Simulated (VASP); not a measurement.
# Hg in VASP: single point with PBE

Aim: the single point of Hg with PBE.

Program: VASP 6.6.1. These are calculated values, not measurements. Logs are shortened: lines on timing, memory, paths and dates and some standing lists are left out, and cuts for length are marked.

### 1 The cell of the first run

The cell holds a sublattice, 1 atom: a = 4.179 Å, b = 4.179 Å, c = 4.179 Å, α = 90.00°, β = 90.00°, γ = 90.00°.

### 2 Single point, PBE

The input, INCAR:

```
SYSTEM = Hg
  ALGO = Normal
  EDIFF = 1E-6
  ENCUT = 400
  GGA = PE
  GGA_COMPAT = .False.
  ISIF = 2
  ISMEAR = 0
  LASPH = .True.
  LCHARG = .False.
  LREAL = .False.
  LWAVE = .False.
  NBANDS = 12
  NELM = 120
  PREC = Accurate
  SIGMA = 0.1
```

The input, KPOINTS:

```
k-points
0
Gamma
  8 8 8
  0 0 0
```

The input, POSCAR:

```
Hg
1.0
    4.1787600400      0.0000000000      0.0000000000
    0.0000000000      4.1787600400      0.0000000000
    0.0000000000      0.0000000000      4.1787600400
Hg
1
Direct
    0.5000000000      0.5000000000      0.5000000000
```

Potentials or basis: VASP PAW PBE potentials, release 64 (Hg).

The run is started by

```
cat potpaw_PBE.64/Hg/POTCAR > POTCAR
mpirun -np 1 vasp_std > vasp.out
```

OUTCAR:

```text
SYSTEM = Hg
   EDIFF = 1E-6
   ENCUT = 400
   GGA = PE
   ISIF = 2
   ISMEAR = 0
   LASPH = .True.
   LREAL = .False.
   NELM = 120
   PREC = Accurate

 ion  position               nearest neighbor table
   1  0.500  0.500  0.500-

  LATTYP: Found a simple cubic cell.
 ALAT       =     4.1787600400

  Lattice vectors:

 A1 = (   4.1787600400,   0.0000000000,   0.0000000000)
 A2 = (   0.0000000000,   4.1787600400,   0.0000000000)
 A3 = (   0.0000000000,   0.0000000000,   4.1787600400)

Analysis of symmetry for initial positions (statically):
=====================================================================
 Subroutine PRICEL returns:
 Original cell was already a primitive cell.

 Routine SETGRP: Setting up the symmetry group for a
 simple cubic supercell.

 Subroutine GETGRP returns: Found 48 space group operations
 (whereof 48 operations were pure point group operations)
 out of a pool of 48 trial point group operations.

The static configuration has the point symmetry O_h .

Analysis of symmetry for dynamics (positions and initial velocities):
=====================================================================
 Subroutine PRICEL returns:
 Original cell was already a primitive cell.

 Routine SETGRP: Setting up the symmetry group for a
 simple cubic supercell.

 Subroutine GETGRP returns: Found 48 space group operations
 (whereof 48 operations were pure point group operations)
 out of a pool of 48 trial point group operations.

The dynamic configuration has the point symmetry O_h .

 Subroutine INISYM returns: Found 48 space group operations
 (whereof 48 operations are pure point group operations),
 and found     1 'primitive' translations

----------------------------------------------------------------------------------------

                                     Primitive cell

  volume of cell :      72.9697

  direct lattice vectors                    reciprocal lattice vectors
     4.178760040  0.000000000  0.000000000     0.239305438  0.000000000  0.000000000
     0.000000000  4.178760040  0.000000000     0.000000000  0.239305438  0.000000000
     0.000000000  0.000000000  4.178760040     0.000000000  0.000000000  0.239305438

  length of vectors
     4.178760040  4.178760040  4.178760040     0.239305438  0.239305438  0.239305438

  position of ions in fractional coordinates (direct lattice)
     0.500000000  0.500000000  0.500000000

  ion indices of the primitive-cell ions
   primitive index   ion index
                 1           1

----------------------------------------------------------------------------------------

 KPOINTS: k-points

Automatic generation of k-mesh.
 Grid dimensions read from file:
 generate k-points for:    8    8    8

 Generating k-lattice:

  Cartesian coordinates                     Fractional coordinates (reciprocal lattice)
     0.029913180  0.000000000  0.000000000     0.125000000  0.000000000  0.000000000
     0.000000000  0.029913180  0.000000000     0.000000000  0.125000000  0.000000000
     0.000000000  0.000000000  0.029913180     0.000000000  0.000000000  0.125000000

  Length of vectors
     0.029913180  0.029913180  0.029913180

  Shift w.r.t. Gamma in fractional coordinates (k-lattice)
     0.000000000  0.000000000  0.000000000

 Subroutine IBZKPT returns following result:
 ===========================================

 Found     35 irreducible k-points:

 Following reciprocal coordinates:
            Coordinates               Weight
  0.000000  0.000000  0.000000      1.000000
  0.125000  0.000000  0.000000      6.000000
  0.250000  0.000000  0.000000      6.000000
  0.375000  0.000000  0.000000      6.000000
  0.500000  0.000000  0.000000      3.000000
  0.125000  0.125000  0.000000     12.000000
[... 16 lines left out ...]
  0.375000  0.375000  0.125000     24.000000
  0.500000  0.375000  0.125000     24.000000
 [... further k-points ...]
   k-points           NKPTS =     35   k-points in BZ     NKDIM =     35   number of bands    NBANDS=     12
   number of dos      NEDOS =    301   number of ions     NIONS =      1
   total plane-waves  NPLWV =  21952
   dimension x,y,z NGX =    28 NGY =   28 NGZ =   28
   dimension x,y,z NGXF=    56 NGYF=   56 NGZF=   56
   ions per type =               1
   NGX,Y,Z   is equivalent  to a cutoff of  11.14, 11.14, 11.14 a.u.
   NGXF,Y,Z  is equivalent  to a cutoff of  22.28, 22.28, 22.28 a.u.
 SYSTEM =  Hg
   PREC   = accura    normal or accurate (medium, high low for compatibility)
   ISTART =      0    job   : 0-new  1-cont  2-samecut
   ICHARG =      2    charge: 1-file 2-atom 10-const
   ISPIN  =      1    spin polarized calculation?
   LNONCOLLINEAR =      F non collinear calculations
   LSORBIT =      F    spin-orbit coupling
   LASPH  =      T    aspherical Exc in radial PAW
   ENCUT  =  400.0 eV  29.40 Ry    5.42 a.u.   6.81  6.81  6.81*2*pi/ulx,y,z
   NELM   =    120;   NELMIN=  2; NELMDL= -5     # of ELM steps
   EDIFF  = 0.1E-05   stopping-criterion for ELM
   LREAL  =      F    real-space projection
   EDIFFG = 0.1E-04   stopping-criterion for IOM
   NSW    =      0    number of steps for IOM
   IBRION =     -1    ionic relax: 0-MD 1-quasi-New 2-CG
   NFREE  =      0    steps in history (QN), initial steepest desc. (CG)
   ISIF   =      2    stress and relaxation
   ISYM   =      2    0-nonsym 1-usesym 2-fastsym
   POTIM  = 0.5000    time-step for ionic-motion
   TEBEG  =    0.0;   TEEND  =   0.0 temperature during run
   PSTRESS=    0.0 pullay stress
   NELECT =      12.0000    total number of electrons
   NUPDOWN=      -1.0000    fix difference up-down
   EMIN   =  10.00;   EMAX   =-10.00  energy-range for DOS
   EFERMI =   0.00;   METHOD = LEGACY
   ISMEAR =     0;   SIGMA  =   0.10  broadening in eV -4-tet -1-fermi 0-gaus
   EFERMI_NEDOS =   21; number of points for ismear=-14 and -15
   IALGO  =     38    algorithm
   IMIX   =      4    mixing-type and parameters
     AMIX     =   0.40;   BMIX     =  1.00
     AMIX_MAG =   1.60;   BMIX_MAG =  1.00
  volume/ion in A,a.u.               =      72.97       492.42
  Fermi-wavevector in a.u.,A,eV,Ry     =   0.896922  1.694936 10.945456  0.804468
  Thomas-Fermi vector in A             =   2.019441
   LORBIT       =      0    0 simple, 1 ext, 2 COOP (PROOUT), +10 PAW based schemes
   GGA     = PE    functional components
   LHFCALC =     F    Hartree Fock is set to
   AEXX    =    0.0000 exact exchange contribution
   IVDW    =     0    specifies the selected vdW correction
   LEPSILON=     F    determine dielectric tensor
   LRPA    =     F    only Hartree local field effects (RPA)
 non-spin polarized calculation
 Gauss-broadening in eV      SIGMA  =   0.10
  energy-cutoff  :      400.00
  volume of cell :       72.97
 maximum number of plane-waves:      1357
 NGX is ok and might be reduce to    28
   NGX = 13   NGY = 13   NGZ = 13

 number of electron      12.0000011 magnetization

 Free energy of the ion-electron system (eV)
  ---------------------------------------------------
  ext. energy  EPLUGINS =         0.00000000
  ---------------------------------------------------
  free energy    TOTEN  =        -0.07705699 eV

  energy without entropy =       -0.07705699  energy(sigma->0) =       -0.07705699

 E-fermi :  -2.8730     XC(G=0):  -5.5838

 val. band max:       -3.2712905212   @ k =   0.5000   0.5000   0.5000
 cond. band min:      -0.9280941083   @ k =   0.5000   0.0000   0.0000
 fundamental gap:      2.3431964129
 Fermi energy:        -2.8730057963

 k-point     1 :       0.0000    0.0000    0.0000
  band No.  band energies     occupation
      1      -7.9062      2.00000
      2      -7.9062      2.00000
      3      -7.6881      2.00000
      4      -7.6881      2.00000
      5      -7.6881      2.00000
      6      -6.0284      2.00000
      7       3.7969      0.00000
      8       3.7969      0.00000
      9       3.7969      0.00000
     10       4.8378      0.00000
     11       7.0583      0.00000
     12       7.0583      0.00000

 k-point     2 :       0.1250    0.0000    0.0000
  band No.  band energies     occupation
      1      -7.9043      2.00000
      2      -7.8817      2.00000
      3      -7.6972      2.00000
      4      -7.6972      2.00000
      5      -7.6873      2.00000
      6      -5.9234      2.00000
      7       2.4875      0.00000
      8       3.9173      0.00000
      9       3.9173      0.00000
     10       5.4604      0.00000
     11       7.1644      0.00000
     12       8.1157      0.00000

 k-point     3 :       0.2500    0.0000    0.0000
  band No.  band energies     occupation
      1      -7.8997      2.00000
      2      -7.8262      2.00000
      3      -7.7192      2.00000
      4      -7.7192      2.00000
      5      -7.6854      2.00000
      6      -5.6240      2.00000
      7       0.8429      0.00000
      8       4.2415      0.00000
      9       4.2415      0.00000
     10       5.9773      0.00000
     11       7.4855      0.00000
     12       9.9321      0.00000
[... 286 lines left out ...]
 k-point    23 :       0.3750    0.3750    0.1250
  band No.  band energies     occupation
      1      -7.8135      2.00000
      2      -7.8027      2.00000
      3      -7.7471      2.00000
      4      -7.7463      2.00000
      5      -7.6577      2.00000
      6      -4.4032      2.00000
      7       0.5573      0.00000
      8       0.6947      0.00000
      9       4.3241      0.00000
     10       4.6810      0.00000
     11       8.2115      0.00000
     12       8.6962      0.00000

 k-point    24 :       0.5000    0.3750    0.1250
  band No.  band energies     occupation
      1      -7.8255      2.00000
      2      -7.7979      2.00000
      3      -7.7558      2.00000
      4      -7.7455      2.00000
      5      -7.6340      2.00000
      6      -4.2115      2.00000
      7       0.1216      0.00000
      8       0.8694      0.00000
      9       4.1882      0.00000
     10       4.5475      0.00000
     11       8.0148      0.00000
     12       8.8253      0.00000

 [... further k-points ...]
[... 5 lines left out ...]
  --------------------------------------------------------------------------------------
  -------------------------------------------------------------------------------------
  Total       -0.1057076     -0.1057076     -0.1057076      0.0000000      0.0000000     -0.0000000
  in kB       -2.3209960     -2.3209960     -2.3209960      0.0000000      0.0000000     -0.0000000
  external PRESSURE =      -2.3209960 kB  Pullay stress =       0.0000000 kB

 VOLUME and BASIS-vectors are now :
 -----------------------------------------------------------------------------
  energy-cutoff  :      400.00
  volume of cell :       72.97
      direct lattice vectors                 reciprocal lattice vectors
     4.178760040  0.000000000  0.000000000     0.239305438  0.000000000  0.000000000
     0.000000000  4.178760040  0.000000000     0.000000000  0.239305438  0.000000000
     0.000000000  0.000000000  4.178760040     0.000000000  0.000000000  0.239305438

 POSITION                                       TOTAL-FORCE (eV/Angst)
 -----------------------------------------------------------------------------------
      2.08938      2.08938      2.08938         0.000000      0.000000      0.000000
 -----------------------------------------------------------------------------------
    total drift:                                0.000000      0.000000      0.000000

  FREE ENERGIE OF THE ION-ELECTRON SYSTEM (eV)
  ---------------------------------------------------
  free  energy   TOTEN  =        -0.0770569928 eV

  energy  without entropy=       -0.0770569928  energy(sigma->0) =       -0.07705699
```

Wall time 18 s (1 thread of Intel Xeon 8259CL, shared host); peak memory 0.16 GiB.

What came out:

- Free energy: -0.0771 eV
- Pressure: -0.2 GPa
- Band gap on the k mesh: 2.34 eV, indirect (least direct gap 4.08 eV)

Levels at points of the mesh, in eV from the valence-band top:
```
           k point  band 3  band 4  band 5  band 6  band 7  band 8  band 9  band 10
(0.00, 0.00, 0.00)   -4.42   -4.42   -4.42   -2.76    7.07    7.07    7.07     8.11
(0.50, 0.00, 0.00)   -4.48   -4.48   -4.41   -1.74    2.34    8.10    8.10    10.46
(0.50, 0.50, 0.00)   -4.47   -4.47   -4.34   -0.84    3.51    3.51    6.86     9.09
(0.50, 0.50, 0.50)   -4.55   -4.34   -4.34    0.00    4.59    4.59    4.59     8.58
```

Caveat: spin-orbit coupling is left out, which moves the levels of the heavy elements.
